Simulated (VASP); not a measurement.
# Se in VASP: notebook, part 2 of 2

VASP 6.6.1. Earlier steps stand in the parts before.

## (3) Single point, PBEsol+D3(BJ)

This run uses another cell than the first one, of 11.57 Å³/atom.

Input file INCAR:

```
  PREC = Accurate
  ENCUT = 500
  EDIFF = 1E-6
  ISMEAR = 0
  SIGMA = 0.1
  LREAL = False
  LASPH = True
  NELM = 120
  ALGO = Normal
  ISIF = 2
  LWAVE = False
  LCHARG = False
  GGA = PS
  IVDW = 12
  NBANDS = 9
  GGA_COMPAT = False
```

Input file KPOINTS:

```
Automatic mesh
0
Gamma
  21 21 21
```

Input file POSCAR:

```
Se
1.0
    2.0147278860      1.1632036873      0.8230895575
   -2.0147278860      1.1632036873      0.8230895575
    0.0000000000     -2.3264073747      0.8230895575
Se
1
Direct
    0.0000000000      0.0000000000      0.0000000000
```

Potentials or basis: VASP PAW PBE potentials, release 64 (Se).

The run is started by

```console
cat potpaw_PBE.64/Se/POTCAR > POTCAR
mpirun -np 1 vasp_std > vasp.out
```

OUTCAR:

```text
PREC = Accurate
   ENCUT = 500
   EDIFF = 1E-6
   ISMEAR = 0
   LREAL = False
   LASPH = True
   NELM = 120
   ISIF = 2
   GGA = PS
   IVDW = 12
 IVDW          = 12

 ion  position               nearest neighbor table
   1  0.000  0.000  0.000-

  LATTYP: Found a trigonal (rhomboedric) cell.
 ALAT       =     2.4677211537
 COS(alpha) =    -0.3331242330

  Lattice vectors:

 A1 = (   2.0147278860,   1.1632036873,   0.8230895575)
 A2 = (  -2.0147278860,   1.1632036873,   0.8230895575)
 A3 = (   0.0000000000,  -2.3264073747,   0.8230895575)

Analysis of symmetry for initial positions (statically):
=====================================================================
 Subroutine PRICEL returns:
 Original cell was already a primitive cell.

 Routine SETGRP: Setting up the symmetry group for a
 trigonal (rhombohedral) supercell.

 Subroutine GETGRP returns: Found 12 space group operations
 (whereof 12 operations were pure point group operations)
 out of a pool of 12 trial point group operations.

The static configuration has the point symmetry D_3d.

Analysis of symmetry for dynamics (positions and initial velocities):
=====================================================================
 Subroutine PRICEL returns:
 Original cell was already a primitive cell.

 Routine SETGRP: Setting up the symmetry group for a
 trigonal (rhombohedral) supercell.

 Subroutine GETGRP returns: Found 12 space group operations
 (whereof 12 operations were pure point group operations)
 out of a pool of 12 trial point group operations.

The dynamic configuration has the point symmetry D_3d.

 Subroutine INISYM returns: Found 12 space group operations
 (whereof 12 operations are pure point group operations),
 and found     1 'primitive' translations

----------------------------------------------------------------------------------------

                                     Primitive cell

  volume of cell :      11.5737

  direct lattice vectors                    reciprocal lattice vectors
     2.014727886  1.163203687  0.823089558     0.248172472  0.143282444  0.404978207
    -2.014727886  1.163203687  0.823089558    -0.248172472  0.143282444  0.404978207
     0.000000000 -2.326407375  0.823089558     0.000000000 -0.286564887  0.404978207

  length of vectors
     2.467721154  2.467721154  2.467721154     0.496111664  0.496111664  0.496111664

  position of ions in fractional coordinates (direct lattice)
     0.000000000  0.000000000  0.000000000

  ion indices of the primitive-cell ions
   primitive index   ion index
                 1           1

----------------------------------------------------------------------------------------

 KPOINTS: Automatic mesh

Automatic generation of k-mesh.
 Grid dimensions read from file:
 generate k-points for:   21   21   21

 Generating k-lattice:

  Cartesian coordinates                     Fractional coordinates (reciprocal lattice)
     0.011817737  0.006822974  0.019284677     0.047619048  0.000000000  0.000000000
    -0.011817737  0.006822974  0.019284677     0.000000000  0.047619048  0.000000000
     0.000000000 -0.013645947  0.019284677    -0.000000000 -0.000000000  0.047619048

  Length of vectors
     0.023624365  0.023624365  0.023624365

  Shift w.r.t. Gamma in fractional coordinates (k-lattice)
     0.000000000  0.000000000  0.000000000

 Subroutine IBZKPT returns following result:
 ===========================================

 Found    891 irreducible k-points:

 Following reciprocal coordinates:
            Coordinates               Weight
  0.000000  0.000000  0.000000      1.000000
  0.047619  0.000000  0.000000      6.000000
  0.095238  0.000000  0.000000      6.000000
  0.142857  0.000000  0.000000      6.000000
  0.190476  0.000000  0.000000      6.000000
  0.238095 -0.000000  0.000000      6.000000
[... 16 lines left out ...]
 -0.428571  0.047619  0.000000     12.000000
 -0.380952  0.047619  0.000000     12.000000
 [... further k-points ...]
   k-points           NKPTS =    891   k-points in BZ     NKDIM =    891   number of bands    NBANDS=      9
   number of dos      NEDOS =    301   number of ions     NIONS =      1
   total plane-waves  NPLWV =   5832
   dimension x,y,z NGX =    18 NGY =   18 NGZ =   18
   dimension x,y,z NGXF=    36 NGYF=   36 NGZF=   36
   ions per type =               1
   NGX,Y,Z   is equivalent  to a cutoff of  12.13, 12.13, 12.13 a.u.
   NGXF,Y,Z  is equivalent  to a cutoff of  24.25, 24.25, 24.25 a.u.
 SYSTEM =  unknown system
   PREC   = accura    normal or accurate (medium, high low for compatibility)
   ISTART =      0    job   : 0-new  1-cont  2-samecut
   ICHARG =      2    charge: 1-file 2-atom 10-const
   ISPIN  =      1    spin polarized calculation?
   LNONCOLLINEAR =      F non collinear calculations
   LSORBIT =      F    spin-orbit coupling
   LASPH  =      T    aspherical Exc in radial PAW
   ENCUT  =  500.0 eV  36.75 Ry    6.06 a.u.   4.50  4.50  4.50*2*pi/ulx,y,z
   NELM   =    120;   NELMIN=  2; NELMDL= -5     # of ELM steps
   EDIFF  = 0.1E-05   stopping-criterion for ELM
   LREAL  =      F    real-space projection
   EDIFFG = 0.1E-04   stopping-criterion for IOM
   NSW    =      0    number of steps for IOM
   IBRION =     -1    ionic relax: 0-MD 1-quasi-New 2-CG
   NFREE  =      0    steps in history (QN), initial steepest desc. (CG)
   ISIF   =      2    stress and relaxation
   ISYM   =      2    0-nonsym 1-usesym 2-fastsym
   POTIM  = 0.5000    time-step for ionic-motion
   TEBEG  =    0.0;   TEEND  =   0.0 temperature during run
   PSTRESS=    0.0 pullay stress
   NELECT =       6.0000    total number of electrons
   NUPDOWN=      -1.0000    fix difference up-down
   EMIN   =  10.00;   EMAX   =-10.00  energy-range for DOS
   EFERMI =   0.00;   METHOD = LEGACY
   ISMEAR =     0;   SIGMA  =   0.10  broadening in eV -4-tet -1-fermi 0-gaus
   EFERMI_NEDOS =   21; number of points for ismear=-14 and -15
   IALGO  =     38    algorithm
   IMIX   =      4    mixing-type and parameters
     AMIX     =   0.40;   BMIX     =  1.00
     AMIX_MAG =   1.60;   BMIX_MAG =  1.00
  volume/ion in A,a.u.               =      11.57        78.10
  Fermi-wavevector in a.u.,A,eV,Ry     =   1.315129  2.485234 23.532157  1.729565
  Thomas-Fermi vector in A             =   2.445334
   LORBIT       =      0    0 simple, 1 ext, 2 COOP (PROOUT), +10 PAW based schemes
   GGA     = PS    functional components
   LHFCALC =     F    Hartree Fock is set to
   AEXX    =    0.0000 exact exchange contribution
   IVDW    =    12    specifies the selected vdW correction
   LEPSILON=     F    determine dielectric tensor
   LRPA    =     F    only Hartree local field effects (RPA)
 non-spin polarized calculation
 Gauss-broadening in eV      SIGMA  =   0.10
  energy-cutoff  :      500.00
  volume of cell :       11.57
 maximum number of plane-waves:       321
 NGX is ok and might be reduce to    18

 number of electron       5.9999998 magnetization

 Free energy of the ion-electron system (eV)
  ---------------------------------------------------
  ext. energy  EPLUGINS =         0.00000000
  ---------------------------------------------------
  free energy    TOTEN  =        -1.32290196 eV

  energy without entropy =       -1.32117021  energy(sigma->0) =       -1.32203609

 E-fermi :  14.3972     XC(G=0): -13.4034

 val. band max:       14.3917899916   @ k =  -0.2381   0.1429   0.0952
 cond. band min:      14.3995913315   @ k =  -0.2381   0.0476   0.0476
 fundamental gap:      0.0078013399
 Fermi energy:        14.3971524861

 k-point     1 :       0.0000    0.0000    0.0000
  band No.  band energies     occupation
      1      -8.9501      2.00000
      2      21.4589      0.00000
      3      21.4790      0.00000
      4      21.4790      0.00000
      5      28.2487      0.00000
      6      28.2487      0.00000
      7      28.2615      0.00000
      8      31.9658      0.00000
      9      31.9658      0.00000
[... 265 lines left out ...]
 k-point    24 :      -0.3810    0.0476    0.0000
  band No.  band energies     occupation
      1      -4.2704      2.00000
      2       6.4310      2.00000
      3      15.1335      0.00000
      4      18.1607      0.00000
      5      22.7990      0.00000
      6      23.6396      0.00000
      7      32.0817      0.00000
      8      35.5625      0.00000
      9      40.7912      0.00000

 [... further k-points ...]

------------------------ aborting loop because EDIFF is reached ----------------------------------------

 Edisp (eV)   -0.66063

 E8    (eV) :    -0.4181

  FORCE on cell =-STRESS in cart. coord.  units (eV):
  Direction    XX          YY          ZZ          XY          YZ          ZX
  --------------------------------------------------------------------------------------
  -------------------------------------------------------------------------------------
  Total       9.19680     9.19680     9.19176     0.00000    -0.00000    -0.00000
  in kB    1273.14176  1273.14176  1272.44391     0.00000    -0.00000    -0.00000
  external pressure =     1272.91 kB  Pullay stress =        0.00 kB

 VOLUME and BASIS-vectors are now :
 -----------------------------------------------------------------------------
  energy-cutoff  :      500.00
  volume of cell :       11.57
      direct lattice vectors                 reciprocal lattice vectors
     2.014727886  1.163203687  0.823089558     0.248172472  0.143282444  0.404978207
    -2.014727886  1.163203687  0.823089558    -0.248172472  0.143282444  0.404978207
     0.000000000 -2.326407375  0.823089558     0.000000000 -0.286564887  0.404978207

 POSITION                                       TOTAL-FORCE (eV/Angst)
 -----------------------------------------------------------------------------------
      0.00000      0.00000      0.00000         0.000000      0.000000      0.000000
 -----------------------------------------------------------------------------------
    total drift:                               -0.000000      0.000000      0.000000

  FREE ENERGIE OF THE ION-ELECTRON SYSTEM (eV)
  ---------------------------------------------------
  free  energy   TOTEN  =        -1.9835345880 eV

  energy  without entropy=       -1.9818028405  energy(sigma->0) =       -1.98266871
```

OSZICAR:

```text
N       E                     dE             d eps       ncg     rms          rms(c)
DAV:   1     0.944491230694E+01    0.94449E+01   -0.33129E+03 16602   0.592E+02
DAV:   2    -0.119336656610E+01   -0.10638E+02   -0.10251E+02 22417   0.805E+01
DAV:   3    -0.134784898771E+01   -0.15448E+00   -0.15394E+00 18937   0.811E+00
DAV:   4    -0.134798218679E+01   -0.13320E-03   -0.13319E-03 21329   0.237E-01
DAV:   5    -0.134798221114E+01   -0.24357E-07   -0.23417E-07 18538   0.300E-03    0.101E+01
DAV:   6    -0.133160519144E+01    0.16377E-01   -0.18779E-03 19506   0.289E-01    0.607E+00
DAV:   7    -0.132294447881E+01    0.86607E-02   -0.33719E-03 20007   0.415E-01    0.581E-02
DAV:   8    -0.132290420442E+01    0.40274E-04   -0.55296E-05 17923   0.472E-02    0.150E-02
DAV:   9    -0.132290219876E+01    0.20057E-05   -0.43667E-06 20957   0.125E-02    0.405E-03
DAV:  10    -0.132290196079E+01    0.23797E-06   -0.31983E-08  9341   0.168E-03
   1 F= -.19835346E+01 E0= -.19826687E+01  d E =-.173175E-02
```

stdout:

```text
POSCAR found type information on POSCAR Se
 POSCAR found :  1 types and       1 ions
 scaLAPACK will be used
 -----------------------------------------------------------------------------
|                                                                             |
|                                                                             |
|     You enforced a specific xc type in the INCAR file but a different       |
|     I HOPE YOU KNOW WHAT YOU ARE DOING!                                     |
|                                                                             |
 -----------------------------------------------------------------------------

 LDA part: xc-table for (Slater+PW92), standard interpolation
 POSCAR, INCAR and KPOINTS ok, starting setup
 FFT: planning ... GRIDC
 FFT: planning ... GRID_SOFT
 FFT: planning ... GRID
 WAVECAR not read
 entering main loop
```

Run time: 1.8 min. Hardware: 1 thread of Intel Xeon 8481C, shared host; peak memory 0.21 GiB.

What came out:

```yaml
Free_energy: -1.9835 eV
Pressure: 127.3 GPa
Band_gap_on_the_k_mesh: zero (bands 3 and 4 overlap by 14.66 eV)
Dispersion_energy_per_atom: -0.661 eV
```

Caveat: the cell stands under pressure; the PAW data sets were made with another functional, which shifts forces and pressure a little.

## (4) Single point, PBEsol+D3(BJ)

This run uses another cell than the first one, of 9.69 Å³/atom.

Input file INCAR:

```
PREC = Accurate
ENCUT = 500
EDIFF = 1E-6
ISMEAR = 0
SIGMA = 0.1
LREAL = False
LASPH = True
NELM = 120
ALGO = Normal
ISIF = 2
LWAVE = False
LCHARG = False
GGA = PS
IVDW = 12
NBANDS = 9
GGA_COMPAT = False
```

Input file KPOINTS:

```
regular mesh
0
Gamma
  21 21 21
```

Input file POSCAR:

```
Se
1.0
    1.8995428287      1.0967015635      0.7754919815
   -1.8995428287      1.0967015635      0.7754919815
    0.0000000000     -2.1934031270      0.7754919814
Se
1
Direct
    0.0000000000      0.0000000000      0.0000000000
```

Potentials or basis: VASP PAW PBE potentials, release 64 (Se).

The run is started by

```console
cat potpaw_PBE.64/Se/POTCAR > POTCAR
mpirun -np 1 vasp_std > vasp.out
```

OUTCAR:

```text
PREC = Accurate
   ENCUT = 500
   EDIFF = 1E-6
   ISMEAR = 0
   LREAL = False
   LASPH = True
   NELM = 120
   ISIF = 2
   GGA = PS
   IVDW = 12
 IVDW          = 12

 ion  position               nearest neighbor table
   1  0.000  0.000  0.000-

  LATTYP: Found a body centered cubic cell.
 ALAT       =     2.6863618745

  Lattice vectors:

 A1 = (   1.8995428287,   1.0967015635,   0.7754919815)
 A2 = (  -1.8995428287,   1.0967015635,   0.7754919815)
 A3 = (   0.0000000000,  -2.1934031270,   0.7754919814)
[... 467 lines left out ...]
      9      41.0825      0.00000

 [... further k-points ...]

------------------------ aborting loop because EDIFF is reached ----------------------------------------

 Edisp (eV)   -0.78960

 E8    (eV) :    -0.4995

  FORCE on cell =-STRESS in cart. coord.  units (eV):
  Direction    XX          YY          ZZ          XY          YZ          ZX
  --------------------------------------------------------------------------------------
  -------------------------------------------------------------------------------------
  Total      15.48932    15.48932    15.48960     0.00000     0.00000     0.00000
  in kB    2560.21801  2560.21801  2560.26336     0.00000     0.00000     0.00000
  external pressure =     2560.23 kB  Pullay stress =        0.00 kB

 VOLUME and BASIS-vectors are now :
 -----------------------------------------------------------------------------
  energy-cutoff  :      500.00
  volume of cell :        9.69
      direct lattice vectors                 reciprocal lattice vectors
     1.899542829  1.096701563  0.775491981     0.263221230  0.151970848  0.429834661
    -1.899542829  1.096701563  0.775491981    -0.263221230  0.151970848  0.429834661
     0.000000000 -2.193403127  0.775491981     0.000000000 -0.303941696  0.429834661

 POSITION                                       TOTAL-FORCE (eV/Angst)
 -----------------------------------------------------------------------------------
      0.00000      0.00000      0.00000         0.000000      0.000000     -0.000000
 -----------------------------------------------------------------------------------
    total drift:                               -0.000000      0.000000      0.000000

  FREE ENERGIE OF THE ION-ELECTRON SYSTEM (eV)
  ---------------------------------------------------
  free  energy   TOTEN  =         0.1748411060 eV

  energy  without entropy=        0.1758552451  energy(sigma->0) =        0.17534818
```

OSZICAR:

```text
N       E                     dE             d eps       ncg     rms          rms(c)
DAV:   1     0.116180505865E+02    0.11618E+02   -0.34053E+03  5390   0.596E+02
DAV:   2     0.102594871742E+01   -0.10592E+02   -0.10240E+02  7144   0.842E+01
DAV:   3     0.893714637351E+00   -0.13223E+00   -0.13210E+00  6157   0.764E+00
DAV:   4     0.893626527475E+00   -0.88110E-04   -0.88107E-04  6861   0.180E-01
DAV:   5     0.893626512581E+00   -0.14894E-07   -0.15095E-07  5906   0.213E-03    0.143E+01
DAV:   6     0.939478092938E+00    0.45852E-01   -0.44085E-03  6532   0.473E-01    0.867E+00
DAV:   7     0.964346352741E+00    0.24868E-01   -0.82210E-03  6736   0.686E-01    0.924E-02
DAV:   8     0.964441517327E+00    0.95165E-04   -0.12293E-04  5795   0.732E-02    0.274E-02
DAV:   9     0.964445368703E+00    0.38514E-05   -0.67781E-06  7047   0.160E-02    0.647E-03
DAV:  10     0.964445965442E+00    0.59674E-06   -0.23070E-08  3169   0.184E-03
   1 F= 0.17484111E+00 E0= 0.17534818E+00  d E =-.101414E-02
```

Run time: 15 s. Hardware: 1 thread of Intel Xeon 8481C, shared host; peak memory 0.14 GiB.

What came out:

```yaml
Free_energy: 0.1748 eV
Pressure: 256.0 GPa
Band_gap_on_the_k_mesh: zero (bands 3 and 4 overlap by 18.48 eV)
Dispersion_energy_per_atom: -0.790 eV
```

Levels at points of the mesh, in eV from the Fermi level:
```tsv
k point	band 1	band 2	band 3	band 4	band 5	band 6	band 7
(0.00, 0.00, 0.00)	-26.51	9.17	9.17	9.17	14.55	14.55	14.55
```

Caveat: the cell stands under pressure; the PAW data sets were made with another functional, which shifts forces and pressure a little.

## (5) The runs side by side

| cell | gap on the mesh (eV) | pressure (GPa) |
| --- | --- | --- |
| a = 2.387 Å, angles 109.5°, 1 atom | none | 191.4 |
| a = 2.468 Å, angles 109.5°, 1 atom | none | 127.3 |
| a = 2.326 Å, angles 109.5°, 1 atom | none | 256.0 |

Alike in all rows: task single point; level PBEsol+D3(BJ); potentials or basis VASP PAW PBE potentials, release 64 (Se); no spin polarisation; k mesh 21 × 21 × 21; cutoff (eV) 500; smearing gaussian 0.1 eV.

Caveats: the cell stands under pressure; the PAW data sets were made with another functional, which shifts forces and pressure a little.

Absolute energies hang on the potentials; compare differences alone.

The gap in the log of VASP goes by the Fermi energy; the results here count the filled bands.